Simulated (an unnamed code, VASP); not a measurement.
## B4Pd: VASP beside the unnamed code

```xyz
5
Lattice="-2.2359 2.2359 2.2359 2.2359 -2.2359 2.2359 2.2359 2.2359 -2.2359" Properties=species:S:1:pos:R:3 pbc="T T T"
B     1.1179    1.1179   -1.1179
B     1.1179   -1.1179    1.1179
B    -1.1179    1.1179    1.1179
B     1.1179    1.1179    1.1179
Pd    0.0000    0.0000    0.0000
```

Change from the starting cell: species swapped into the MnGa4 type (Im-3m, No. 229).

Alike in both runs: task relaxation of cell and atoms; functional PBE; k mesh 6 × 6 × 6; occupations gaussian, width 0.1 eV; no spin polarisation.

|  | VASP | unnamed code |
| --- | --- | --- |
| version | VASP 6.6.1 | unnamed code |
| potentials or method | VASP PAW PBE potentials, release 64 (B, Pd), cutoff 600 eV | scalar-relativistic, plane waves, PAW |
| valence electrons in the cell | 22 | 30 |

VASP gave:

```
gap on the k mesh at the Fermi level, each at its own relaxed structure (eV) : none
relaxed volume (Å³/atom)                                                     : 10.63
relaxed cell length with the largest relative difference (Å)                 : 4.102
```

Estimate the unnamed code's values.

gap on the k mesh at the Fermi level, each at its own relaxed structure (eV): none; relaxed volume (Å³/atom): 10.60; relaxed cell length with the largest relative difference (Å): 4.099.

A gap of «none» marks a metal or a gap that the smearing closes. VASP's potentials hold 22 valence electrons a cell and the unnamed code's 30, so a difference there can come from the potentials and not from the codes.

Noted on VASP's run: the volume moved by over 15 %.

How long it took:

- unnamed code: 3 s of wall time on 1 thread of an Intel Xeon 6975P-C (Granite Rapids), started by `dft run input.yaml --threads 1 --pin off --max-ram 2560MiB --backend cpu --events-out ev --progress --plain --runs-dir out`.

Each time is that of a single run on a shared host, so it is rough. The unnamed code's time covers its whole relaxation, of 5 steps. The unnamed code was a development build. These times show the scale of the cost.
